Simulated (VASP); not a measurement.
# BaBe3 (I4/mmm) in VASP: notebook

Runs on BaBe3. Level: PBE. Tasks: single point, relaxation of cell and atoms.

All numbers are computed with VASP 6.6.1; they aren't measurements. Logs are shortened: lines on timing, memory, paths and dates and some standing lists are left out, and cuts for length are marked.

## Step 1: The cell of the first run

It takes space group I4/mmm (No. 139, tetragonal). The conventional cell has a = 3.787 Å, b = 3.787 Å, c = 8.460 Å, α = 90.00°, β = 90.00°, γ = 90.00°. Ba (site symmetry 4/mmm) has 12 Be at 2.68 to 2.84 Å within 3.5 Å. Within 3.5 Å of Be (site symmetry 4/mmm) lie 4 Ba at 2.68 Å and 8 Be at 2.84 Å. Be (site symmetry -4m2) has 8 Be at 2.68 to 2.84 Å and 4 Ba at 2.84 Å within 3.5 Å.

## Step 2: Single point, PBE

INCAR reads:

```
ALGO = Normal
EDIFF = 1E-6
ENCUT = 600
GGA = PE
GGA_COMPAT = False
ISIF = 2
ISMEAR = 0
LASPH = True
LCHARG = False
LREAL = False
LWAVE = False
NBANDS = 16
NELM = 120
PREC = Accurate
SIGMA = 0.1
```

KPOINTS reads:

```
k-points
0
Gamma
  6 6 6
```

POSCAR reads:

```
BaBe3
1.0
   -1.8935625827      1.8935625827      4.2297761588
    1.8935625827     -1.8935625827      4.2297761588
    1.8935625827      1.8935625827     -4.2297761588
Ba Be
1 3
Direct
    0.0000000000      0.0000000000      0.0000000000
    0.5000000000      0.5000000000      0.0000000000
    0.2500000000      0.7500000000      0.5000000000
    0.7500000000      0.2500000000      0.5000000000
```

Potentials or basis: VASP PAW PBE potentials, release 64 (Ba_sv, Be).

Launch:

```sh
$ cat potpaw_PBE.64/Ba_sv/POTCAR potpaw_PBE.64/Be/POTCAR > POTCAR
$ mpirun -np 1 vasp_std > vasp.out
```

OUTCAR:

```text
EDIFF = 1E-6
   ENCUT = 600
   GGA = PE
   ISIF = 2
   ISMEAR = 0
   LASPH = True
   LREAL = False
   NELM = 120
   PREC = Accurate

 ion  position               nearest neighbor table
   1  0.000  0.000  0.000-   2 2.68   2 2.68   2 2.68   2 2.68   4 2.84   3 2.84   4 2.84   3 2.84
                             4 2.84   4 2.84   3 2.84   3 2.84
   2  0.500  0.500  0.000-   1 2.68   1 2.68   1 2.68   1 2.68
   3  0.250  0.750  0.500-   1 2.84   1 2.84   1 2.84   1 2.84
   4  0.750  0.250  0.500-   1 2.84   1 2.84   1 2.84   1 2.84

  LATTYP: Found a body centered tetragonal cell.
 ALAT       =     3.7871251654
 C/A-ratio  =     2.2337662338

  Lattice vectors:

 A1 = (  -1.8935625827,   1.8935625827,   4.2297761588)
 A2 = (   1.8935625827,  -1.8935625827,   4.2297761588)
 A3 = (   1.8935625827,   1.8935625827,  -4.2297761588)

Analysis of symmetry for initial positions (statically):
=====================================================================
 Subroutine PRICEL returns:
 Original cell was already a primitive cell.

 Routine SETGRP: Setting up the symmetry group for a
 body centered tetragonal supercell.

 Subroutine GETGRP returns: Found 16 space group operations
 (whereof 16 operations were pure point group operations)
 out of a pool of 16 trial point group operations.

The static configuration has the point symmetry D_4h.

Analysis of symmetry for dynamics (positions and initial velocities):
=====================================================================
 Subroutine PRICEL returns:
 Original cell was already a primitive cell.

 Routine SETGRP: Setting up the symmetry group for a
 body centered tetragonal supercell.

 Subroutine GETGRP returns: Found 16 space group operations
 (whereof 16 operations were pure point group operations)
 out of a pool of 16 trial point group operations.

The dynamic configuration has the point symmetry D_4h.

 Subroutine INISYM returns: Found 16 space group operations
 (whereof 16 operations are pure point group operations),
 and found     1 'primitive' translations

----------------------------------------------------------------------------------------

                                     Primitive cell

  volume of cell :      60.6648

  direct lattice vectors                    reciprocal lattice vectors
    -1.893562583  1.893562583  4.229776159     0.000000000  0.264052535  0.118209565
     1.893562583 -1.893562583  4.229776159     0.264052535  0.000000000  0.118209565
     1.893562583  1.893562583 -4.229776159     0.264052535  0.264052535  0.000000000

  length of vectors
     5.006212627  5.006212627  5.006212627     0.289304757  0.289304757  0.373426676

  position of ions in fractional coordinates (direct lattice)
     0.000000000  0.000000000  0.000000000
     0.500000000  0.500000000  0.000000000
     0.250000000  0.750000000  0.500000000
     0.750000000  0.250000000  0.500000000

  ion indices of the primitive-cell ions
   primitive index   ion index
                 1           1
                 2           2
                 3           3
                 4           4

----------------------------------------------------------------------------------------

 KPOINTS: k-points

Automatic generation of k-mesh.
 Grid dimensions read from file:
 generate k-points for:    6    6    6

 Generating k-lattice:

  Cartesian coordinates                     Fractional coordinates (reciprocal lattice)
     0.000000000  0.044008756  0.019701594     0.166666667 -0.000000000  0.000000000
     0.044008756  0.000000000  0.019701594    -0.000000000  0.166666667  0.000000000
     0.044008756  0.044008756  0.000000000     0.000000000  0.000000000  0.166666667

  Length of vectors
     0.048217460  0.048217460  0.062237779

  Shift w.r.t. Gamma in fractional coordinates (k-lattice)
     0.000000000  0.000000000  0.000000000

 Subroutine IBZKPT returns following result:
 ===========================================

 Found     30 irreducible k-points:

 Following reciprocal coordinates:
            Coordinates               Weight
  0.000000  0.000000  0.000000      1.000000
  0.166667  0.000000  0.000000      8.000000
  0.333333  0.000000 -0.000000      8.000000
  0.500000  0.000000 -0.000000      4.000000
  0.166667  0.166667 -0.000000      8.000000
  0.333333  0.166667 -0.000000     16.000000
[... 16 lines left out ...]
 -0.333333 -0.333333  0.166667      8.000000
 -0.166667 -0.333333  0.166667      8.000000
 [... further k-points ...]
   k-points           NKPTS =     30   k-points in BZ     NKDIM =     30   number of bands    NBANDS=     16
   number of dos      NEDOS =    301   number of ions     NIONS =      4
   total plane-waves  NPLWV =  64000
   dimension x,y,z NGX =    40 NGY =   40 NGZ =   40
   dimension x,y,z NGXF=    80 NGYF=   80 NGZF=   80
   ions per type =               1   3
   NGX,Y,Z   is equivalent  to a cutoff of  13.28, 13.28, 13.28 a.u.
   NGXF,Y,Z  is equivalent  to a cutoff of  26.57, 26.57, 26.57 a.u.
 SYSTEM =  unknown system
   PREC   = accura    normal or accurate (medium, high low for compatibility)
   ISTART =      0    job   : 0-new  1-cont  2-samecut
   ICHARG =      2    charge: 1-file 2-atom 10-const
   ISPIN  =      1    spin polarized calculation?
   LNONCOLLINEAR =      F non collinear calculations
   LSORBIT =      F    spin-orbit coupling
   LASPH  =      T    aspherical Exc in radial PAW
   ENCUT  =  600.0 eV  44.10 Ry    6.64 a.u.  10.00 10.00 10.00*2*pi/ulx,y,z
   NELM   =    120;   NELMIN=  2; NELMDL= -5     # of ELM steps
   EDIFF  = 0.1E-05   stopping-criterion for ELM
   LREAL  =      F    real-space projection
   EDIFFG = 0.1E-04   stopping-criterion for IOM
   NSW    =      0    number of steps for IOM
   IBRION =     -1    ionic relax: 0-MD 1-quasi-New 2-CG
   NFREE  =      0    steps in history (QN), initial steepest desc. (CG)
   ISIF   =      2    stress and relaxation
   ISYM   =      2    0-nonsym 1-usesym 2-fastsym
   POTIM  = 0.5000    time-step for ionic-motion
   TEBEG  =    0.0;   TEEND  =   0.0 temperature during run
   PSTRESS=    0.0 pullay stress
   NELECT =      16.0000    total number of electrons
   NUPDOWN=      -1.0000    fix difference up-down
   EMIN   =  10.00;   EMAX   =-10.00  energy-range for DOS
   EFERMI =   0.00;   METHOD = LEGACY
   ISMEAR =     0;   SIGMA  =   0.10  broadening in eV -4-tet -1-fermi 0-gaus
   EFERMI_NEDOS =   21; number of points for ismear=-14 and -15
   IALGO  =     38    algorithm
   IMIX   =      4    mixing-type and parameters
     AMIX     =   0.40;   BMIX     =  1.00
     AMIX_MAG =   1.60;   BMIX_MAG =  1.00
  volume/ion in A,a.u.               =      15.17       102.35
  Fermi-wavevector in a.u.,A,eV,Ry     =   1.049871  1.983968 14.996737  1.102229
  Thomas-Fermi vector in A             =   2.184851
   LORBIT       =      0    0 simple, 1 ext, 2 COOP (PROOUT), +10 PAW based schemes
   GGA     = PE    functional components
   LHFCALC =     F    Hartree Fock is set to
   AEXX    =    0.0000 exact exchange contribution
   IVDW    =     0    specifies the selected vdW correction
   LEPSILON=     F    determine dielectric tensor
   LRPA    =     F    only Hartree local field effects (RPA)
 non-spin polarized calculation
 Gauss-broadening in eV      SIGMA  =   0.10
  energy-cutoff  :      600.00
  volume of cell :       60.66
 maximum number of plane-waves:      2056
   NGX = 19   NGY = 19   NGZ = 19

 number of electron      15.9999999 magnetization

 Free energy of the ion-electron system (eV)
  ---------------------------------------------------
  ext. energy  EPLUGINS =         0.00000000
  ---------------------------------------------------
  free energy    TOTEN  =        -7.16113062 eV

  energy without entropy =       -7.14764121  energy(sigma->0) =       -7.15438592

 E-fermi :   4.5401     XC(G=0): -10.0571

 val. band max:        4.5128416164   @ k =   0.5000   0.5000   0.1667
 cond. band min:       4.5448146236   @ k =  -0.3333   0.3333   0.3333
 fundamental gap:      0.0319730072
 Fermi energy:         4.5401236940

 k-point     1 :       0.0000    0.0000    0.0000
  band No.  band energies     occupation
      1     -22.4015      2.00000
      2      -8.1172      2.00000
      3      -7.4796      2.00000
      4      -7.4796      2.00000
      5      -1.9678      2.00000
      6       3.2610      2.00000
[... 8 lines left out ...]
     15      12.0412      0.00000
     16      13.9949      0.00000

 k-point     2 :       0.1667    0.0000    0.0000
  band No.  band energies     occupation
      1     -22.3673      2.00000
      2      -8.1312      2.00000
      3      -7.9217      2.00000
      4      -7.4320      2.00000
      5      -1.4174      2.00000
      6       2.2961      2.00000
[... 8 lines left out ...]
     15      12.4049      0.00000
     16      12.6105      0.00000

 k-point     3 :       0.3333    0.0000   -0.0000
  band No.  band energies     occupation
      1     -22.2972      2.00000
      2      -8.6993      2.00000
      3      -8.0963      2.00000
      4      -7.3328      2.00000
      5      -0.4615      2.00000
      6       1.4003      2.00000
[... 8 lines left out ...]
     15      11.5397      0.00000
     16      12.3931      0.00000

 k-point     4 :       0.5000    0.0000   -0.0000
  band No.  band energies     occupation
      1     -22.2614      2.00000
      2      -9.0192      2.00000
      3      -8.0934      2.00000
      4      -7.2810      2.00000
      5      -0.2699      2.00000
      6       2.0552      2.00000
[... 8 lines left out ...]
     15      10.2512      0.00000
     16      11.4906      0.00000
[... 324 lines left out ...]
 k-point    22 :      -0.1667    0.5000    0.1667
  band No.  band energies     occupation
      1     -22.2917      2.00000
      2      -8.7175      2.00000
      3      -8.2485      2.00000
      4      -7.3552      2.00000
      5       0.0114      2.00000
      6       1.8109      2.00000
[... 8 lines left out ...]
     15      10.6136      0.00000
     16      11.6282      0.00000

 k-point    23 :      -0.3333   -0.3333    0.1667
  band No.  band energies     occupation
      1     -22.3233      2.00000
      2      -8.4117      2.00000
      3      -7.9105      2.00000
      4      -7.8949      2.00000
      5       0.0779      2.00000
      6       1.7047      2.00000
[... 8 lines left out ...]
     15      11.4524      0.00000
     16      11.6301      0.00000

 k-point    24 :      -0.1667   -0.3333    0.1667
  band No.  band energies     occupation
      1     -22.3593      2.00000
      2      -8.3708      2.00000
      3      -7.9387      2.00000
      4      -7.4647      2.00000
      5      -0.7071      2.00000
      6       1.8180      2.00000
[... 8 lines left out ...]
     15      10.7429      0.00000
     16      11.8700      0.00000

 [... further k-points ...]

------------------------ aborting loop because EDIFF is reached ----------------------------------------

  FORCE on cell =-STRESS in cart. coord.  units (eV):
  Direction    XX          YY          ZZ          XY          YZ          ZX
  --------------------------------------------------------------------------------------
  -------------------------------------------------------------------------------------
  Total        7.8364297      7.8364297      0.6177964      0.0000000     -0.0000000      0.0000000
  in kB      206.9627192    206.9627192     16.3162086      0.0000000     -0.0000000      0.0000000
  external PRESSURE =     143.4138823 kB  Pullay stress =       0.0000000 kB

 VOLUME and BASIS-vectors are now :
 -----------------------------------------------------------------------------
  energy-cutoff  :      600.00
  volume of cell :       60.66
      direct lattice vectors                 reciprocal lattice vectors
    -1.893562583  1.893562583  4.229776159     0.000000000  0.264052535  0.118209565
     1.893562583 -1.893562583  4.229776159     0.264052535  0.000000000  0.118209565
     1.893562583  1.893562583 -4.229776159     0.264052535  0.264052535  0.000000000

 POSITION                                       TOTAL-FORCE (eV/Angst)
 -----------------------------------------------------------------------------------
      0.00000      0.00000      0.00000         0.000000      0.000000     -0.000000
      0.00000      0.00000      4.22978         0.000000      0.000000     -0.000000
      1.89356     -0.00000      2.11489         0.000000      0.000000     -0.000000
     -0.00000      1.89356      2.11489        -0.000000     -0.000000      0.000000
 -----------------------------------------------------------------------------------
    total drift:                               -0.000000     -0.000000      0.000000

  FREE ENERGIE OF THE ION-ELECTRON SYSTEM (eV)
  ---------------------------------------------------
  free  energy   TOTEN  =        -7.1611306223 eV

  energy  without entropy=       -7.1476412101  energy(sigma->0) =       -7.15438592
```

It took 40 s on 1 thread of Intel Xeon 8481C, shared host; peak memory 0.25 GiB.

What came out:

| Item | Value |
| --- | --- |
| Free energy | -7.1611 eV |
| Pressure | 14.3 GPa |
| Band gap on the k mesh | zero (bands 8 and 9 overlap by 1.62 eV) |

Stress tensor (GPa, compression positive):
```
20.70  0.00  0.00
 0.00 20.70  0.00
 0.00  0.00  1.63
```

Caveat: the stress differs along the axes, from 2 to 21 GPa; spin-orbit coupling is left out, which moves the levels of the heavy elements.

(Part 1 of 2 ends here.)

The gap in the log of VASP goes by the Fermi energy; the results here count the filled bands.